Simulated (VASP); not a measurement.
# Si16C16O (a cell with a defect) in VASP: further runs

Si16C16O (a cell with a defect) is run at these levels: PBE; tasks: single point, relaxation of the atoms.

Program: VASP 6.6.1. These are calculated values, not measurements. Logs are shortened: lines on timing, memory, paths and dates and some standing lists are left out, and cuts for length are marked.

**1. The cell of the first run**

The cell holds a defect, 33 atoms: a = 7.586 Å, b = 7.586 Å, c = 7.586 Å, α = 109.47°, β = 109.47°, γ = 109.47°.

**2. Single point, PBE**

Contents of INCAR:

```
SYSTEM = Si16C16O
ALGO = Normal
EDIFF = 1E-6
ENCUT = 520
GGA = PE
GGA_COMPAT = .False.
ISIF = 2
ISMEAR = -1
LASPH = .True.
LCHARG = .False.
LREAL = Auto
LWAVE = .False.
NBANDS = 89
NELM = 120
PREC = Accurate
SIGMA = 0.01
```

Contents of KPOINTS:

```
Automatic mesh
0
Gamma
  1 1 1
  0.25 0.25 0.25
```

Contents of POSCAR:

```
Si16C16O
1.0
   -4.3797050000      4.3797050000     -4.3797050000
    4.3797050000      4.3797050000      4.3797050000
    4.3797050000     -4.3797050000     -4.3797050000
Si C O
16 16 1
Direct
   -0.0002380297     -0.0061836357      0.7410012775
    0.0028941447      0.2395686467      0.4960001872
    0.0409270716      0.4940688928      0.2821483410
    0.0027353440      0.7509657614     -0.0081120760
    0.2590429036      0.0009104494      0.5002428246
    0.2547722963      0.2395518648      0.2441716965
    0.2502326070      0.4937668176     -0.0083651753
    0.2571814768      0.7480616845      0.7502928850
    0.4997539789     -0.0062168571      0.2409650878
    0.4935552737      0.2365039426     -0.0132321697
    0.5036454510      0.4937770923      0.7448585007
    0.5090786937      0.7480772107      0.4984618827
    0.7519111447     -0.0133241851     -0.0069048029
    0.7455088870      0.2365693580      0.7347700359
    0.7502645726      0.4937606528      0.4913517006
    0.7507197403      0.7510661106      0.2440668949
    0.0035311739     -0.0021439800     -0.0100151723
    0.0008110135      0.2437289726      0.7442674792
    0.0067357276      0.4938299497      0.5042784845
    0.0094739258      0.7944460871      0.2507231651
    0.2446289191     -0.0103065161      0.7406243115
    0.2554765675      0.2479964975      0.4967634806
    0.2632124766      0.4938354296      0.2481362329
    0.2509061683      0.7438523828     -0.0056330278
    0.4993942514     -0.0103195307      0.4858224469
    0.5029748579      0.2436559083      0.2420033998
    0.4998051239      0.4937754940     -0.0064262319
    0.5012585323      0.7394897602      0.7425323167
    0.7487785136     -0.0021367878      0.2447389721
    0.7085418995      0.1927366113     -0.0502405984
    0.7521954104      0.4937565430      0.7407489774
    0.7531531233      0.7439341234      0.4921739021
   -0.1384934602      0.4939388612      0.1016331009
```

Potentials or basis: VASP PAW PBE potentials, release 64 (Si, C, O).

Launch:

```console
cat potpaw_PBE.64/Si/POTCAR potpaw_PBE.64/C/POTCAR potpaw_PBE.64/O/POTCAR > POTCAR
mpirun -np 1 vasp_std > vasp.out
```

OUTCAR:

```text
SYSTEM = Si16C16O
   EDIFF = 1E-6
   ENCUT = 520
   GGA = PE
   ISIF = 2
   ISMEAR = -1
   LASPH = .True.
   LREAL = Auto
   NELM = 120
   PREC = Accurate

 ion  position               nearest neighbor table
   1  1.000  0.994  0.741-  21 1.87  17 1.87  32 1.88  18 1.89  12 3.04   2 3.04   4 3.06  10 3.06
                            16 3.08  14 3.08   7 3.10  15 3.10  13 3.10   5 3.10   6 3.12   8 3.12
   2  0.003  0.240  0.496-  18 1.88  29 1.89  22 1.89  19 1.90   3 2.91  16 3.03   1 3.04   5 3.07
                             7 3.07  14 3.07  11 3.10  13 3.11   9 3.12   6 3.12  15 3.14
   3  0.041  0.494  0.282-  33 1.58  19 1.79  23 1.79  20 2.45  30 2.45   8 2.91  12 2.91   2 2.91
                             6 2.91   7 3.12  15 3.12
   4  0.003  0.751  0.992-  20 1.86  17 1.88  24 1.90  31 1.92  33 2.43  13 3.01   6 3.03   1 3.06
                             8 3.07   9 3.08  11 3.09  15 3.10  16 3.12   7 3.13
   5  0.259  0.001  0.500-  20 1.81  25 1.89  21 1.89  22 1.89  14 3.01  10 3.01  11 3.05   6 3.06
                             2 3.07   9 3.10   1 3.10  12 3.11   8 3.11  16 3.15
   6  0.255  0.240  0.244-  26 1.88  17 1.89  22 1.89  23 1.90   3 2.91   4 3.03   9 3.04   5 3.06
                            15 3.07  10 3.07  11 3.10  13 3.11   1 3.12   2 3.12   7 3.14
   7  0.250  0.494  0.992-  27 1.89  18 1.89  24 1.89  23 1.92   2 3.07   8 3.07   1 3.10   9 3.10
                            11 3.10  16 3.10  10 3.10   3 3.12   4 3.13  14 3.13   6 3.14  12 3.14
   8  0.257  0.748  0.750-  24 1.88  21 1.89  28 1.89  19 1.90   3 2.91  10 3.03   9 3.04  13 3.06
                             7 3.07   4 3.07  11 3.10   5 3.11   1 3.12  12 3.12  15 3.14
   9  0.500  0.994  0.241-  25 1.87  29 1.87  26 1.88  24 1.88   8 3.04   6 3.04  16 3.06  14 3.06
                            10 3.08   4 3.08  15 3.10   7 3.10   5 3.10  13 3.10   2 3.12  12 3.12
  10  0.494  0.237  0.987-  30 1.86  21 1.88  26 1.90  27 1.92  33 2.44   5 3.01   8 3.03   1 3.06
                             6 3.07   9 3.08  11 3.09   7 3.10  14 3.12  15 3.13  13 3.15
  11  0.504  0.494  0.745-  28 1.88  22 1.88  31 1.90  27 1.90   5 3.05  13 3.05  14 3.09   4 3.09
                            10 3.09  16 3.09  15 3.10   7 3.10   6 3.10  12 3.10   8 3.10   2 3.10
  12  0.509  0.748  0.498-  32 1.88  25 1.89  28 1.89  23 1.90   3 2.91  14 3.03   1 3.04  13 3.06
                            15 3.07  16 3.07  11 3.10   5 3.11   9 3.12   8 3.12   7 3.14
  13  0.752  0.987  0.993-  30 1.81  17 1.89  29 1.89  28 1.89   4 3.01  16 3.01  11 3.05  12 3.06
                             8 3.06   1 3.10   9 3.10   6 3.11   2 3.11  10 3.15  14 3.15
  14  0.746  0.237  0.735-  30 1.86  25 1.88  18 1.90  31 1.92  33 2.44   5 3.01  12 3.03   9 3.06
                             2 3.07   1 3.08  11 3.09  15 3.10  10 3.12   7 3.13  13 3.15
  15  0.750  0.494  0.491-  31 1.89  26 1.89  32 1.89  19 1.91   6 3.07  12 3.07   9 3.10   1 3.10
                            11 3.10   4 3.10  14 3.10   3 3.12  10 3.13  16 3.13   2 3.14   8 3.14
  16  0.751  0.751  0.244-  20 1.86  29 1.88  32 1.89  27 1.92  33 2.44  13 3.01   2 3.03   9 3.06
                            12 3.07   1 3.08  11 3.09   7 3.10   4 3.12  15 3.13   5 3.15
  17  0.004  0.998  0.990-   1 1.87   4 1.88  13 1.89   6 1.89
  18  0.001  0.244  0.744-   2 1.88   1 1.89   7 1.89  14 1.90
  19  0.007  0.494  0.504-   3 1.79   2 1.90   8 1.90  15 1.91
  20  0.009  0.794  0.251-   5 1.81  16 1.86   4 1.86  33 1.86   3 2.45
  21  0.245  0.990  0.741-   1 1.87  10 1.88   5 1.89   8 1.89
  22  0.255  0.248  0.497-  11 1.88   5 1.89   2 1.89   6 1.89
  23  0.263  0.494  0.248-   3 1.79  12 1.90   6 1.90   7 1.92
  24  0.251  0.744  0.994-   8 1.88   9 1.88   7 1.89   4 1.90
  25  0.499  0.990  0.486-   9 1.87  14 1.88   5 1.89  12 1.89
  26  0.503  0.244  0.242-   6 1.88   9 1.88  15 1.89  10 1.90
  27  0.500  0.494  0.994-   7 1.89  11 1.90  16 1.92  10 1.92
  28  0.501  0.739  0.743-  11 1.88  13 1.89   8 1.89  12 1.89
[... 44 lines left out ...]
   TEBEG  =    0.0;   TEEND  =   0.0 temperature during run
   PSTRESS=    0.0 pullay stress
   NELECT =     134.0000    total number of electrons
   NUPDOWN=      -1.0000    fix difference up-down
   EMIN   =  10.00;   EMAX   =-10.00  energy-range for DOS
   EFERMI =   0.00;   METHOD = LEGACY
   ISMEAR =    -1;   SIGMA  =   0.01  broadening in eV -4-tet -1-fermi 0-gaus
   EFERMI_NEDOS =   21; number of points for ismear=-14 and -15
   IALGO  =     38    algorithm
   IMIX   =      4    mixing-type and parameters
     AMIX     =   0.40;   BMIX     =  1.00
     AMIX_MAG =   1.60;   BMIX_MAG =  1.00
  volume/ion in A,a.u.               =      10.18        68.72
  Fermi-wavevector in a.u.,A,eV,Ry     =   1.204976  2.277074 19.755198  1.451966
  Thomas-Fermi vector in A             =   2.340685
   LORBIT       =      0    0 simple, 1 ext, 2 COOP (PROOUT), +10 PAW based schemes
   GGA     = PE    functional components
   LHFCALC =     F    Hartree Fock is set to
   AEXX    =    0.0000 exact exchange contribution
   IVDW    =     0    specifies the selected vdW correction
   LEPSILON=     F    determine dielectric tensor
   LRPA    =     F    only Hartree local field effects (RPA)
 non-spin polarized calculation
  energy-cutoff  :      520.00
  volume of cell :      336.04
 maximum number of plane-waves:      9024
 NGX is ok and might be reduce to    56

 number of electron     134.0000000 magnetization

 Free energy of the ion-electron system (eV)
  ---------------------------------------------------
  ext. energy  EPLUGINS =         0.00000000
  ---------------------------------------------------
  free energy    TOTEN  =      -240.70571985 eV

  energy without entropy =     -240.70571985  energy(sigma->0) =     -240.70571985

 E-fermi :   9.1358     XC(G=0): -11.3937

 val. band max:        8.8166369462   @ k =   0.2500   0.2500   0.2500
 cond. band min:      10.3920152762   @ k =   0.2500   0.2500   0.2500
 fundamental gap:      1.5753783300
 Fermi energy:         9.1358294750

 k-point     1 :       0.2500    0.2500    0.2500
  band No.  band energies     occupation
      1     -12.4463      2.00000
      2      -6.2276      2.00000
      3      -6.1472      2.00000
      4      -6.0961      2.00000
      5      -5.4425      2.00000
      6      -3.8240      2.00000
[... 71 lines left out ...]
     78      12.2567      0.00000
     79      12.6178      0.00000
 [bands above 79 left out]

------------------------ aborting loop because EDIFF is reached ----------------------------------------

  FORCE on cell =-STRESS in cart. coord.  units (eV):
  Direction    XX          YY          ZZ          XY          YZ          ZX
  --------------------------------------------------------------------------------------
  -------------------------------------------------------------------------------------
  Total       13.1949267     13.2172644     19.2421637      7.7050789      0.0125523     -0.0155774
  in kB       62.9104793     63.0169808     91.7423623     36.7361047      0.0598466     -0.0742695
  external PRESSURE =      72.5566075 kB  Pullay stress =       0.0000000 kB

 VOLUME and BASIS-vectors are now :
 -----------------------------------------------------------------------------
  energy-cutoff  :      520.00
  volume of cell :      336.04
      direct lattice vectors                 reciprocal lattice vectors
    -4.379705000  4.379705000 -4.379705000     0.000000000  0.114162940 -0.114162940
     4.379705000  4.379705000  4.379705000     0.114162940  0.114162940  0.000000000
     4.379705000 -4.379705000 -4.379705000     0.114162940  0.000000000 -0.114162940

 POSITION                                       TOTAL-FORCE (eV/Angst)
 -----------------------------------------------------------------------------------
      3.21933      5.48592     -3.27141        -0.000801      0.001056      0.001653
      3.20890     -1.11042     -1.13577        -0.000852      0.000594     -0.000010
      3.22035      1.10740      0.74890        -0.012622      0.001241     -0.102593
      7.62121     -1.04319     -1.06715         0.005200     -0.006217     -0.002597
      1.06037     -1.05240     -3.32146        -0.009162     -0.011779      0.010465
      1.00274      1.09559     -1.13606        -0.000999     -0.001248     -0.000219
[... 25 lines left out ...]
      2.11520      4.40122     -2.19595        -0.001047      0.000391      0.000150
     -1.16471      5.49133     -2.05496        -0.003055     -0.011370      0.101870
 -----------------------------------------------------------------------------------
    total drift:                                0.023246      0.009172     -0.009295

  FREE ENERGIE OF THE ION-ELECTRON SYSTEM (eV)
  ---------------------------------------------------
  free  energy   TOTEN  =      -240.7057198503 eV

  energy  without entropy=     -240.7057198503  energy(sigma->0) =     -240.70571985
```

It took 1.7 min on 1 thread of Intel Xeon 8481C, shared host; peak memory 0.4 GiB.

Results:

| Item | Value |
| --- | --- |
| Free energy | -240.7057 eV |
| Pressure | 7.3 GPa |
| Largest force | 0.103 eV/Å |
| Band gap on the k mesh | 1.58 eV |

Forces on the atoms (eV/Å):
```
Si  -0.001  0.001  0.002
Si  -0.001  0.001  0.000
Si  -0.013  0.001 -0.103
Si   0.005 -0.006 -0.003
Si  -0.009 -0.012  0.010
Si  -0.001 -0.001  0.000
Si   0.000  0.002  0.003
Si  -0.001  0.000  0.004
Si  -0.002 -0.001  0.002
Si  -0.001  0.001  0.002
Si  -0.002 -0.005  0.000
Si   0.001 -0.001  0.000
Si   0.001  0.001  0.005
Si  -0.004 -0.002  0.000
Si  -0.001  0.005  0.003
Si  -0.010  0.004 -0.005
C    0.000  0.001  0.004
C    0.005 -0.002  0.002
C   -0.003  0.000 -0.001
C    0.006  0.011 -0.003
C   -0.001  0.004 -0.003
C    0.000 -0.001 -0.004
C    0.008  0.006  0.001
C    0.004  0.001  0.005
C    0.003  0.005 -0.003
C   -0.003  0.004 -0.003
C    0.008 -0.002 -0.001
C   -0.001 -0.001 -0.007
C    0.009 -0.006  0.001
C    0.006  0.002 -0.007
C    0.000  0.003 -0.003
C   -0.001  0.000  0.000
O   -0.003 -0.011  0.102
```

Stress tensor (GPa, compression positive):
```
 6.29  3.67 -0.01
 3.67  6.30  0.01
-0.01  0.01  9.17
```

Levels at points of the mesh, in eV from the valence-band top:
```csv
k point,band 65,band 66,band 67,band 68,band 69,band 70
"(0.25, 0.25, 0.25)",-1.32,-1.28,0.00,1.58,2.72,2.76
```

Caveat: the k points lie up to 1.01 Å⁻¹ apart, too coarse for converged energies, forces and pressures.

**3. Relaxation of the atoms, PBE**

Contents of INCAR:

```
SYSTEM = Si16C16O
  PREC = Accurate
  ENCUT = 520
  EDIFF = 1E-7
  ISMEAR = -1
  SIGMA = 0.01
  LREAL = Auto
  LASPH = .True.
  NELM = 120
  ALGO = Normal
  ISIF = 2
  LWAVE = .False.
  LCHARG = .False.
  GGA = PE
  IBRION = 2
  NSW = 90
  EDIFFG = -0.02
  NELECT = 136.0
  GGA_COMPAT = .False.
  NELMIN = 4
```

KPOINTS is that of step 2.

Contents of POSCAR:

```
Si16C16O
1.0
   -4.3797050000      4.3797050000     -4.3797050000
    4.3797050000      4.3797050000      4.3797050000
    4.3797050000     -4.3797050000     -4.3797050000
Si C O
16 16 1
Direct
    0.0000001700     -0.0060656400      0.7477940100
   -0.0000010800      0.2448696400      0.4968594600
    0.0000000000      0.5000000000      0.2500000000
   -0.0000003600      0.7381156500      0.0009923700
    0.2509342100      0.0021981600      0.5051265200
    0.2500000000      0.2500000000      0.2500000000
    0.2500000000      0.5000000000      0.0000000000
    0.2531971500      0.7512631500      0.7500588400
    0.5041308400      0.0021994800      0.2519283100
    0.4958669000      0.2448682100      0.0009936200
    0.4958675000      0.4980640200      0.7477920500
    0.5041327800      0.7490018700      0.5051260500
    0.7500000000      0.0000000000      0.0000000000
    0.7500000000      0.2500000000      0.7500000000
    0.7468041100      0.4980675600      0.4968600700
    0.7490662300      0.7512655100      0.2541920100
    0.0000000000      0.0000000000      0.0000000000
    0.0000000000      0.2500000000      0.7500000000
    0.0000000000      0.5000000000      0.5000000000
    0.0000000000      0.7500000000      0.2500000000
    0.2499998400     -0.0019333300      0.7509943200
    0.2499996900      0.2480651800      0.5009925000
    0.2500000000      0.5000000000      0.2500000000
    0.2660809900      0.7641478900      0.0009941200
    0.5001961100     -0.0017368800      0.5011899200
    0.4999996200      0.2480669500      0.2509931000
    0.4998061300      0.4980673800      0.0009919500
    0.5000004700      0.7480652700      0.7509928800
    0.7499979900     -0.0019339400      0.2509925900
    0.7500000000      0.2500000000      0.0000000000
    0.7339194800      0.4980663200      0.7349087300
    0.7499996300      0.7480672900      0.5009921000
    0.0000000000      0.2500000000      0.2500000000
```

Potentials or basis: VASP PAW PBE potentials, release 64 (Si, C, O).

Launch:

```console
cat potpaw_PBE.64/Si/POTCAR potpaw_PBE.64/C/POTCAR potpaw_PBE.64/O/POTCAR > POTCAR
mpirun -np 1 vasp_std > vasp.out
```

It took 13 min on 1 thread of Oxide Virtual Turin-like, shared host; peak memory 0.42 GiB.

Results (log left out):

```
Free energy                  : -224.2947 eV
Energy gained by relaxing    : 79.1 meV/atom
Ionic steps                  : 12
Largest force after relaxing : 0.019 eV/Å
```

Forces in eV/Å, atoms in the order of the input:
```
Si  -0.017 -0.006 -0.006
Si   0.001 -0.008 -0.008
Si   0.011  0.009  0.009
Si   0.011  0.001  0.001
Si   0.005  0.000 -0.016
Si  -0.011  0.007 -0.003
Si  -0.005  0.006  0.004
Si   0.002  0.003  0.000
Si   0.005 -0.007  0.006
Si   0.004  0.005  0.002
Si   0.005  0.006 -0.007
Si   0.004  0.002  0.005
Si  -0.011 -0.003  0.007
Si  -0.005  0.004  0.006
Si   0.002  0.000  0.003
Si   0.005 -0.016  0.000
C    0.000 -0.002 -0.002
C   -0.004 -0.001 -0.001
C   -0.005 -0.001 -0.001
C    0.011  0.004  0.004
C   -0.001  0.001 -0.003
C    0.004  0.003  0.003
C   -0.001 -0.007  0.008
C   -0.002 -0.003  0.001
C   -0.002 -0.001  0.000
C   -0.003  0.003 -0.005
C   -0.002  0.000 -0.001
C   -0.003 -0.005  0.003
C    0.004  0.003  0.003
C   -0.001  0.008 -0.007
C   -0.002  0.001 -0.003
C   -0.001 -0.003  0.001
O    0.003 -0.001 -0.001
```

Step by step:
```csv
step,energy change (eV),largest force (eV/Å),pressure (GPa)
1,0.0000,4.1935,17.59
2,-0.9932,3.9366,19.51
3,-2.2876,1.2637,17.51
4,-2.5815,0.5718,17.18
5,-2.5820,0.5403,17.19
6,-2.6032,0.3981,17.08
7,-2.6058,0.2360,17.10
8,-2.6101,0.0867,17.09
9,-2.6101,0.0873,17.09
10,-2.6111,0.0330,17.09
11,-2.6111,0.0320,17.09
12,-2.6113,0.0190,17.10
```

Final structure:
```yaml
crystal:
  lattice:
    - [-4.37971, 4.37971, -4.37971]
    - [4.37971, 4.37971, 4.37971]
    - [4.37971, -4.37971, -4.37971]
  atoms:
    - { symbol: Si, position: [0.00000, 0.99607, 0.74606] }
    - { symbol: Si, position: [0.00000, 0.24927, 0.49024] }
    - { symbol: Si, position: [0.00000, 0.48924, 0.25000] }
    - { symbol: Si, position: [0.00000, 0.74494, 0.99668] }
    - { symbol: Si, position: [0.25305, 0.99808, 0.50305] }
    - { symbol: Si, position: [0.24013, 0.24919, 0.25011] }
    - { symbol: Si, position: [0.25327, 0.50237, 0.99928] }
    - { symbol: Si, position: [0.25092, 0.75323, 0.75416] }
    - { symbol: Si, position: [0.49602, 0.99588, 0.25011] }
    - { symbol: Si, position: [0.49576, 0.24900, 0.99681] }
    - { symbol: Si, position: [0.50398, 0.49985, 0.75408] }
    - { symbol: Si, position: [0.50424, 0.75324, 0.50105] }
    - { symbol: Si, position: [0.75987, 0.00906, 0.00997] }
    - { symbol: Si, position: [0.74673, 0.24910, 0.74601] }
    - { symbol: Si, position: [0.74908, 0.50231, 0.50324] }
    - { symbol: Si, position: [0.74695, 0.74503, 0.25000] }
    - { symbol: C, position: [0.00000, 0.98310, 0.98405] }
    - { symbol: C, position: [0.00000, 0.24920, 0.75001] }
    - { symbol: C, position: [0.00000, 0.51535, 0.51618] }
    - { symbol: C, position: [0.00000, 0.74873, 0.24985] }
    - { symbol: C, position: [0.24989, 0.99904, 0.74996] }
    - { symbol: C, position: [0.26592, 0.24900, 0.51602] }
    - { symbol: C, position: [0.26628, 0.51538, 0.25018] }
    - { symbol: C, position: [0.25008, 0.74910, 0.00007] }
    - { symbol: C, position: [0.50001, 0.99905, 0.50008] }
    - { symbol: C, position: [0.49977, 0.24901, 0.25006] }
    - { symbol: C, position: [0.49999, 0.49904, 0.00007] }
    - { symbol: C, position: [0.50023, 0.74923, 0.75029] }
    - { symbol: C, position: [0.73408, 0.98308, 0.25010] }
    - { symbol: C, position: [0.73372, 0.24910, 0.98390] }
    - { symbol: C, position: [0.74992, 0.49902, 0.74998] }
    - { symbol: C, position: [0.75011, 0.74915, 0.50008] }
    - { symbol: O, position: [0.00000, 0.24933, 0.25002] }
```

Levels at points of the mesh, in eV from the Fermi level:
| k point | band 64 | band 65 | band 66 | band 67 | band 68 | band 69 | band 70 | band 71 | band 72 | band 73 |
| --- | --- | --- | --- | --- | --- | --- | --- | --- | --- | --- |
| (0.25, 0.25, 0.25) | -0.71 | -0.71 | -0.28 | -0.28 | -0.28 | 3.45 | 3.45 | 3.46 | 3.51 | 3.51 |

Caveat: the k points lie up to 1.01 Å⁻¹ apart, too coarse for converged energies, forces and pressures; the cell carries a net charge on a neutralising background, which shifts energy and pressure; the cell is charged against a uniform background, so pressure and absolute levels hang on convention.
